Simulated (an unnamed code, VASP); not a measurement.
# One calculation of BaTe, two programs

Contents of INCAR:

```
PREC = Accurate
ENCUT = 520
EDIFF = 1E-6
ISMEAR = 0
SIGMA = 0.01
LREAL = False
LASPH = True
NELM = 150
ALGO = Normal
ISIF = 2
LWAVE = False
LCHARG = True
MAGMOM = 0 0 0 0 0 0 0 0 0 0 0 0
LORBIT = 11
LSORBIT = True
GGA_COMPAT = False
LORBMOM = True
GGA = PE
LVHAR = True
NBANDS = 46
```

The input KPOINTS:

```
regular mesh
0
Gamma
  6 6 4
```

POSCAR

```
BaTe
1.0
    4.8953715718      0.0000000000      0.0000000000
   -2.4476857859      4.2395161422      0.0000000000
    0.0000000000      0.0000000000      8.5840689438
Ba Te
2 2
Direct
    0.0000000000      0.0000000000      0.0000000000
    0.0000000000      0.0000000000      0.5000000000
    0.3333333333      0.6666666667      0.2500000000
    0.6666666667      0.3333333333      0.7500000000
```

Input for the unnamed code:

```yaml
crystal:
  lattice:
    - [4.8953715718, 0.0, 0.0]
    - [-2.4476857859, 4.2395161422, 0.0]
    - [0.0, 0.0, 8.5840689438]
  atoms:
    - { symbol: Ba, position: [0.0, 0.0, 0.0] }
    - { symbol: Ba, position: [0.0, 0.0, 0.5] }
    - { symbol: Te, position: [0.3333333333, 0.6666666667, 0.25] }
    - { symbol: Te, position: [0.6666666667, 0.3333333333, 0.75] }
kpoints:
  mp_grid: { grid: [6, 6, 4] }
  band_path:
    path:
      - [0.0, 0.0, 0.0]
      - [0.5, 0.0, 0.0]
      - [0.3333333333, 0.3333333333, 0.0]
      - [0.0, 0.0, 0.5]
      - [0.5, 0.0, 0.5]
      - [0.3333333333, 0.3333333333, 0.5]
      - [0.0, 0.5, 0.0]
    npoints: 1
hamiltonian:
  xc: pbe
scf:
  occupations: { method: fixed }
  n_extra_bands: 10
magnetization:
  noncollinear: true
  spin_orbit: true
output:
  forces: true
  stress: true
  eigenvalues: true
```

Alike in both runs: task single point; functional PBE; k mesh 6 × 6 × 4; non-collinear spin, spin-orbit coupling.

```csv
,VASP,unnamed code
version,VASP 6.6.1,unnamed code
potentials or method,"VASP PAW PBE potentials, release 64 (Ba_sv, Te)","plane waves, PAW"
plane-wave cutoff (eV),520,420
occupations,"gaussian, width 0.01 eV",fixed
valence electrons in the cell,32,52
```

VASP gave:

```
pressure (GPa)                                                : 0.4
traceless stress, the component that is largest in VASP (GPa) : 0.06
```

Q: Which values does the unnamed code return?

A: Pressure (GPa): 0.1; traceless stress, the component that is largest in VASP (GPa): 0.02.

VASP's potentials hold 32 valence electrons a cell and the unnamed code's 52, so a difference there can come from the potentials and not from the codes.

Run times:

- unnamed code: 44 s of wall time on 2 threads of an Intel Xeon at 2.7 GHz, started by `dft run input.yaml --threads 2 --pin off --max-ram 2211MiB --backend cpu --events-out ev --progress --plain --runs-dir out`.

Each run was timed once on a shared host, so it is rough. A run may also have computed things that aren't shown. The unnamed code was a development build. These times show the scale of the cost.
